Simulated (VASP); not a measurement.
# SnSe (Pnma) in VASP: single point with PBE

Aim: the single point of SnSe with PBE.

All numbers are computed with VASP 6.6.1; they aren't measurements. Logs are shortened: lines on timing, memory, paths and dates and some standing lists are left out, and cuts for length are marked.

**Experimental background.**

From “Linear dichroism of the optical properties of SnS and SnSe van der Waals crystals”, 2024, arxiv:2409.17412, for a bulk crystal of SnSe at 300 K: band gap 0.89 eV (indirect).

The runs below are set against these values where they give the same quantity.

### Step 1. The cell of the first run

It takes space group Pnma (No. 62, orthorhombic). Conventional cell: a = 11.533 Å, b = 4.231 Å, c = 4.504 Å, α = 90.00°, β = 90.00°, γ = 90.00°. Sn (site symmetry m) has 6 Se at 2.72 to 3.54 Å and 2 Sn at 3.63 Å within 3.7 Å. Se (site symmetry m) has 6 Sn at 2.72 to 3.54 Å within 3.6 Å.

### Step 2. Single point, PBE

INCAR

```
SYSTEM = SnSe
PREC = Accurate
ENCUT = 520
EDIFF = 1E-6
ISMEAR = 0
SIGMA = 0.02
LREAL = .False.
LASPH = .True.
NELM = 100
ALGO = Normal
ISIF = 2
LWAVE = .False.
LCHARG = .False.
GGA = PE
NBANDS = 50
```

KPOINTS

```
Automatic mesh
0
Gamma
  4 8 8
  0 0 0
```

POSCAR

```
SnSe
1.0
   11.5330766609      0.0000000000      0.0000000000
    0.0000000000      4.2314878467      0.0000000000
    0.0000000000      0.0000000000      4.5041612879
Sn Se
4 4
Direct
    0.8770000000      0.7500000000      0.9090000000
    0.6230000000      0.2500000000      0.4090000000
    0.3770000000      0.7500000000      0.5910000000
    0.1230000000      0.2500000000      0.0910000000
    0.6430000000      0.7500000000      0.9840000000
    0.8570000000      0.2500000000      0.4840000000
    0.1430000000      0.7500000000      0.5160000000
    0.3570000000      0.2500000000      0.0160000000
```

Potentials or basis: VASP PAW PBE potentials, release 64 (Sn_d, Se).

The run is started by

```console
> cat potpaw_PBE.64/Sn_d/POTCAR potpaw_PBE.64/Se/POTCAR > POTCAR
> mpirun -np 1 vasp_std > vasp.out
```

OUTCAR:

```text
SYSTEM = SnSe
   PREC = Accurate
   ENCUT = 520
   EDIFF = 1E-6
   ISMEAR = 0
   LREAL = .False.
   LASPH = .True.
   NELM = 100
   ISIF = 2
   GGA = PE

 ion  position               nearest neighbor table
   1  0.877  0.750  0.909-   5 2.72   6 2.86   6 2.86   4 3.63   4 3.63
   2  0.623  0.250  0.409-   6 2.72   5 2.86   5 2.86   3 3.63   3 3.63
   3  0.377  0.750  0.591-   7 2.72   8 2.86   8 2.86   2 3.63   2 3.63
   4  0.123  0.250  0.091-   8 2.72   7 2.86   7 2.86   1 3.63   1 3.63
   5  0.643  0.750  0.984-   1 2.72   2 2.86   2 2.86
   6  0.857  0.250  0.484-   2 2.72   1 2.86   1 2.86
   7  0.143  0.750  0.516-   3 2.72   4 2.86   4 2.86
   8  0.357  0.250  0.016-   4 2.72   3 2.86   3 2.86

  LATTYP: Found a simple orthorhombic cell.
 ALAT       =     4.2314878467
 B/A-ratio  =     1.0644391408
 C/A-ratio  =     2.7255369928

  Lattice vectors:

 A1 = (   0.0000000000,   4.2314878467,   0.0000000000)
 A2 = (   0.0000000000,   0.0000000000,   4.5041612879)
 A3 = (  11.5330766609,   0.0000000000,   0.0000000000)

Analysis of symmetry for initial positions (statically):
=====================================================================
 Subroutine PRICEL returns:
 Original cell was already a primitive cell.

 Routine SETGRP: Setting up the symmetry group for a
 simple orthorhombic supercell.

 Subroutine GETGRP returns: Found  8 space group operations
 (whereof  2 operations were pure point group operations)
 out of a pool of  8 trial point group operations.

The static configuration has the point symmetry S_2 .
 The point group associated with its full space group is D_2h.

Analysis of symmetry for dynamics (positions and initial velocities):
=====================================================================
 Subroutine PRICEL returns:
 Original cell was already a primitive cell.

 Routine SETGRP: Setting up the symmetry group for a
 simple orthorhombic supercell.

 Subroutine GETGRP returns: Found  8 space group operations
 (whereof  2 operations were pure point group operations)
 out of a pool of  8 trial point group operations.

The dynamic configuration has the point symmetry S_2 .
 The point group associated with its full space group is D_2h.

 Subroutine INISYM returns: Found  8 space group operations
 (whereof  2 operations are pure point group operations),
 and found     1 'primitive' translations

----------------------------------------------------------------------------------------

                                     Primitive cell

  volume of cell :     219.8124

  direct lattice vectors                    reciprocal lattice vectors
    11.533076661  0.000000000  0.000000000     0.086707132  0.000000000  0.000000000
     0.000000000  4.231487847  0.000000000     0.000000000  0.236323496  0.000000000
     0.000000000  0.000000000  4.504161288     0.000000000  0.000000000  0.222016916

  length of vectors
    11.533076661  4.231487847  4.504161288     0.086707132  0.236323496  0.222016916

  position of ions in fractional coordinates (direct lattice)
     0.877000000  0.750000000  0.909000000
     0.623000000  0.250000000  0.409000000
     0.377000000  0.750000000  0.591000000
     0.123000000  0.250000000  0.091000000
     0.643000000  0.750000000  0.984000000
     0.857000000  0.250000000  0.484000000
     0.143000000  0.750000000  0.516000000
     0.357000000  0.250000000  0.016000000

  ion indices of the primitive-cell ions
   primitive index   ion index
                 1           1
                 2           2
                 3           3
                 4           4
                 5           5
                 6           6
                 7           7
                 8           8

----------------------------------------------------------------------------------------

 KPOINTS: Automatic mesh

Automatic generation of k-mesh.
 Grid dimensions read from file:
 generate k-points for:    4    8    8

 Generating k-lattice:

  Cartesian coordinates                     Fractional coordinates (reciprocal lattice)
     0.021676783  0.000000000  0.000000000     0.250000000  0.000000000  0.000000000
     0.000000000  0.029540437  0.000000000     0.000000000  0.125000000  0.000000000
     0.000000000  0.000000000  0.027752115     0.000000000  0.000000000  0.125000000

  Length of vectors
     0.021676783  0.029540437  0.027752115

  Shift w.r.t. Gamma in fractional coordinates (k-lattice)
     0.000000000  0.000000000  0.000000000

 Subroutine IBZKPT returns following result:
 ===========================================

 Found     75 irreducible k-points:

 Following reciprocal coordinates:
            Coordinates               Weight
  0.000000  0.000000  0.000000      1.000000
  0.250000  0.000000  0.000000      2.000000
  0.500000  0.000000  0.000000      1.000000
  0.000000  0.125000  0.000000      2.000000
  0.250000  0.125000  0.000000      4.000000
  0.500000  0.125000  0.000000      2.000000
[... 16 lines left out ...]
  0.250000  0.250000  0.125000      8.000000
  0.500000  0.250000  0.125000      4.000000
 [... further k-points ...]
   k-points           NKPTS =     75   k-points in BZ     NKDIM =     75   number of bands    NBANDS=     50
   number of dos      NEDOS =    301   number of ions     NIONS =      8
   total plane-waves  NPLWV = 103680
   dimension x,y,z NGX =    90 NGY =   32 NGZ =   36
   dimension x,y,z NGXF=   180 NGYF=   64 NGZF=   72
   ions per type =               4   4
   NGX,Y,Z   is equivalent  to a cutoff of  12.97, 12.57, 13.29 a.u.
   NGXF,Y,Z  is equivalent  to a cutoff of  25.95, 25.14, 26.57 a.u.
 SYSTEM =  SnSe
   PREC   = accura    normal or accurate (medium, high low for compatibility)
   ISTART =      0    job   : 0-new  1-cont  2-samecut
   ICHARG =      2    charge: 1-file 2-atom 10-const
   ISPIN  =      1    spin polarized calculation?
   LNONCOLLINEAR =      F non collinear calculations
   LSORBIT =      F    spin-orbit coupling
   LASPH  =      T    aspherical Exc in radial PAW
   ENCUT  =  520.0 eV  38.22 Ry    6.18 a.u.  21.44  7.87  8.37*2*pi/ulx,y,z
   NELM   =    100;   NELMIN=  2; NELMDL= -5     # of ELM steps
   EDIFF  = 0.1E-05   stopping-criterion for ELM
   LREAL  =      F    real-space projection
   EDIFFG = 0.1E-04   stopping-criterion for IOM
   NSW    =      0    number of steps for IOM
   IBRION =     -1    ionic relax: 0-MD 1-quasi-New 2-CG
   NFREE  =      0    steps in history (QN), initial steepest desc. (CG)
   ISIF   =      2    stress and relaxation
   ISYM   =      2    0-nonsym 1-usesym 2-fastsym
   POTIM  = 0.5000    time-step for ionic-motion
   TEBEG  =    0.0;   TEEND  =   0.0 temperature during run
   PSTRESS=    0.0 pullay stress
   NELECT =      80.0000    total number of electrons
   NUPDOWN=      -1.0000    fix difference up-down
   EMIN   =  10.00;   EMAX   =-10.00  energy-range for DOS
   EFERMI =   0.00;   METHOD = LEGACY
   ISMEAR =     0;   SIGMA  =   0.02  broadening in eV -4-tet -1-fermi 0-gaus
   EFERMI_NEDOS =   21; number of points for ismear=-14 and -15
   IALGO  =     38    algorithm
   IMIX   =      4    mixing-type and parameters
     AMIX     =   0.40;   BMIX     =  1.00
     AMIX_MAG =   1.60;   BMIX_MAG =  1.00
  volume/ion in A,a.u.               =      27.48       185.42
  Fermi-wavevector in a.u.,A,eV,Ry     =   1.168837  2.208782 18.588018  1.366181
  Thomas-Fermi vector in A             =   2.305319
   LORBIT       =      0    0 simple, 1 ext, 2 COOP (PROOUT), +10 PAW based schemes
   GGA     = PE    functional components
   LHFCALC =     F    Hartree Fock is set to
   AEXX    =    0.0000 exact exchange contribution
   IVDW    =     0    specifies the selected vdW correction
   LEPSILON=     F    determine dielectric tensor
   LRPA    =     F    only Hartree local field effects (RPA)
 non-spin polarized calculation
 Gauss-broadening in eV      SIGMA  =   0.02
  energy-cutoff  :      520.00
  volume of cell :      219.81
 maximum number of plane-waves:      5964
 NGX is ok and might be reduce to    90

 number of electron      79.9999986 magnetization

 Free energy of the ion-electron system (eV)
  ---------------------------------------------------
  ext. energy  EPLUGINS =         0.00000000
  ---------------------------------------------------
  free energy    TOTEN  =       -32.83957528 eV

  energy without entropy =      -32.83957528  energy(sigma->0) =      -32.83957528

 E-fermi :   5.2172     XC(G=0):  -9.5685

 val. band max:        5.0975261974   @ k =   0.0000   0.0000   0.3750
 cond. band min:       5.7917312258   @ k =   0.0000   0.3750   0.0000
 fundamental gap:      0.6942050284
 Fermi energy:         5.2171856379

 k-point     1 :       0.0000    0.0000    0.0000
  band No.  band energies     occupation
      1     -16.2020      2.00000
      2     -16.1970      2.00000
      3     -16.1932      2.00000
      4     -16.1930      2.00000
      5     -16.1921      2.00000
      6     -16.1886      2.00000
[... 42 lines left out ...]
     49       9.6704      0.00000
     50       9.6879      0.00000

 k-point     2 :       0.2500    0.0000    0.0000
  band No.  band energies     occupation
      1     -16.2011      2.00000
      2     -16.1973      2.00000
      3     -16.1934      2.00000
      4     -16.1928      2.00000
      5     -16.1925      2.00000
      6     -16.1903      2.00000
[... 42 lines left out ...]
     49       9.8803      0.00000
     50      10.0379      0.00000

 k-point     3 :       0.5000    0.0000    0.0000
  band No.  band energies     occupation
      1     -16.1990      2.00000
      2     -16.1990      2.00000
      3     -16.1933      2.00000
      4     -16.1933      2.00000
      5     -16.1918      2.00000
      6     -16.1918      2.00000
[... 1102 lines left out ...]
     49       9.3351      0.00000
     50       9.7096      0.00000

 k-point    24 :       0.5000    0.2500    0.1250
  band No.  band energies     occupation
      1     -16.1978      2.00000
      2     -16.1978      2.00000
      3     -16.1944      2.00000
      4     -16.1944      2.00000
      5     -16.1884      2.00000
      6     -16.1884      2.00000
[... 42 lines left out ...]
     49       9.2425      0.00000
     50       9.2425      0.00000

 [... further k-points ...]

------------------------ aborting loop because EDIFF is reached ----------------------------------------

  FORCE on cell =-STRESS in cart. coord.  units (eV):
  Direction    XX          YY          ZZ          XY          YZ          ZX
  --------------------------------------------------------------------------------------
  -------------------------------------------------------------------------------------
  Total        3.2603513      0.1244590     -0.1059290      0.0000000      0.0000000      0.0000000
  in kB       23.7641767      0.9071615     -0.7720992      0.0000000      0.0000000      0.0000000
  external PRESSURE =       7.9664130 kB  Pullay stress =       0.0000000 kB

 VOLUME and BASIS-vectors are now :
 -----------------------------------------------------------------------------
  energy-cutoff  :      520.00
  volume of cell :      219.81
      direct lattice vectors                 reciprocal lattice vectors
    11.533076661  0.000000000  0.000000000     0.086707132  0.000000000  0.000000000
     0.000000000  4.231487847  0.000000000     0.000000000  0.236323496  0.000000000
     0.000000000  0.000000000  4.504161288     0.000000000  0.000000000  0.222016916

 POSITION                                       TOTAL-FORCE (eV/Angst)
 -----------------------------------------------------------------------------------
     10.11451      3.17362      4.09428         0.164730      0.000000     -0.083653
      7.18511      1.05787      1.84220        -0.164730     -0.000000     -0.083653
      4.34797      3.17362      2.66196         0.164730      0.000000      0.083653
      1.41857      1.05787      0.40988        -0.164730     -0.000000      0.083653
      7.41577      3.17362      4.43209        -0.147753      0.000000      0.079564
      9.88385      1.05787      2.18001         0.147753      0.000000      0.079564
      1.64923      3.17362      2.32415        -0.147753      0.000000     -0.079564
      4.11731      1.05787      0.07207         0.147753      0.000000     -0.079564
 -----------------------------------------------------------------------------------
    total drift:                                0.000000     -0.000000      0.000000

  FREE ENERGIE OF THE ION-ELECTRON SYSTEM (eV)
  ---------------------------------------------------
  free  energy   TOTEN  =       -32.8395752849 eV

  energy  without entropy=      -32.8395752849  energy(sigma->0) =      -32.83957528
```

It took 17 min on 1 thread of Oxide Virtual Turin-like, shared host; peak memory 0.7 GiB.

What came out:

* Free energy: -32.8396 eV
* Pressure: 0.8 GPa
* Largest force: 0.185 eV/Å
* Band gap on the k mesh: 0.69 eV (least direct gap 0.95 eV)

Forces in eV/Å, atoms in the order of the input:
```
Sn   0.165  0.000 -0.084
Sn  -0.165  0.000 -0.084
Sn   0.165  0.000  0.084
Sn  -0.165  0.000  0.084
Se  -0.148  0.000  0.080
Se   0.148  0.000  0.080
Se  -0.148  0.000 -0.080
Se   0.148  0.000 -0.080
```

Stress tensor (GPa, compression positive):
```
 2.38  0.00  0.00
 0.00  0.09  0.00
 0.00  0.00 -0.08
```

Caveat: semilocal functionals underestimate gaps, and a narrow one can read as zero; spin-orbit coupling is left out, which moves the levels of the heavy elements.

### Step 3. Against experiment

Step 2. A measured gap of SnSe is 0.89 eV (indirect; 300 K; “Linear dichroism of the optical properties of SnS and SnSe van der Waals crystals”, 2024, arxiv:2409.17412); the calculated 0.69 eV misses it by -0.20 eV. 2 values of this kind are on record (0.89 to 0.99 eV); this one was drawn at random. Spin-orbit coupling on Se, Sn is left out. The value is that of PBE on a finite k mesh, which can miss the band edges, without temperature or zero-point motion. Semilocal functionals fall short of measured gaps as a rule.
